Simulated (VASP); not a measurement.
The system is Cs.

```
CELL_PARAMETERS angstrom
3.01901 -4.33813 0.00000
3.01901 4.33813 0.00000
-2.57494 0.00000 4.41389
ATOMIC_POSITIONS crystal
Cs 0.00000 0.00000 0.50000
```

```yaml
Program: VASP 6.6.1
Task: relaxation of cell and atoms
Functional: r2SCAN
Potentials_or_basis: VASP PAW PBE potentials, release 64 (Cs_sv)
Cutoff: 600 eV
k_mesh: 6 × 6 × 6
Occupations: fermi-dirac, width 0.05 eV
Spin: no spin polarisation
```

At the start: pressure 0.1 GPa; volume 115.62 Å³/atom.

Q: Where does the relaxation end?

A: Over 7 steps the energy falls by 4.4 meV/atom and the volume is 123.66 Å³/atom (+7.0 %); space group C2/m (No. 12, to 0.1 Å) before and after.

Step by step:
```tsv
step	energy change (eV)	largest force (eV/Å)	pressure (GPa)	volume (Å³)
1	0.0000	0.0000	0.13	115.62
2	-0.0013	0.0000	0.11	117.17
3	-0.0036	0.0000	0.03	121.90
4	-0.0039	0.0000	-0.01	124.27
5	-0.0040	0.0000	0.00	124.22
6	-0.0042	0.0000	0.00	124.04
7	-0.0044	0.0000	0.00	123.66
```

Final structure:
```yaml
crystal:
  lattice:
    - [3.10771, -4.43946, -0.09007]
    - [3.10771, 4.43946, -0.09007]
    - [-2.78226, 0.00000, 4.56206]
  atoms:
    - { symbol: Cs, position: [0.00000, 0.00000, 0.50000] }
```

Caveat: the PAW data sets were made with another functional, which shifts forces and pressure a little.

Cost: the r2SCAN cell relaxation behind this took 31 min on one MPI rank of AMD EPYC 7R13 (Zen 3). Launch command: `mpirun -np 1 vasp_std > vasp.out`. The host was shared with other jobs.
